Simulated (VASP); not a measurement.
**BiSb4: single point with PBE**

BiSb4:

```
Sb Bi
1.0
     3.00556    1.73526    5.68941
    -3.00556    1.73526    5.68941
     0.00000   -3.47052    5.68941
Sb Bi
4 1
Direct
  0.93652 0.43732 0.93652
  0.93652 0.93652 0.43732
  0.43732 0.93652 0.93652
  0.61638 0.61638 0.61638
  0.26301 0.26301 0.26301
```

The cell was generated, and may not be a known phase.

```yaml
Program: VASP 6.6.1
Task: single point
Functional: PBE
Potentials_or_basis: VASP PAW PBE potentials, release 64 (Sb, Bi_d)
Cutoff: 500 eV
k_mesh: 3 × 3 × 3
Occupations: gaussian, width 0.2 eV
Spin: no spin polarisation
Dipole_correction: no
Further_INCAR_settings: ALGO = Normal; EDIFF = 1e-06; NBANDS = 26
```

```
Pressure               : -0.2 GPa
Largest force          : 0.018 eV/Å
Band gap on the k mesh : zero (an odd number of electrons rules out a gap without spin polarisation)
```

Forces on the atoms (eV/Å):
```
Sb   0.015 -0.009 -0.007
Sb   0.000  0.017 -0.007
Sb  -0.015 -0.009 -0.007
Sb   0.000  0.000  0.017
Bi   0.000  0.000  0.003
```

Levels at points of the mesh, in eV from the Fermi level:
```tsv
k point	band 14	band 15	band 16	band 17	band 18	band 19	band 20	band 21
(0.00, 0.00, 0.00)	-3.27	-2.03	-2.03	-1.56	-1.56	-0.69	2.76	3.19
```

It took 44 s on 1 thread of Intel Xeon 8481C, with other jobs on the host, peak memory 0.35 GiB.

Caveat: the k points lie up to 0.42 Å⁻¹ apart, too coarse for converged energies and pressures of a metal; spin-orbit coupling is left out, which moves the levels of the heavy elements; an odd number of electrons without spin polarisation forces a metal; a magnetic or distorted state may lie lower.
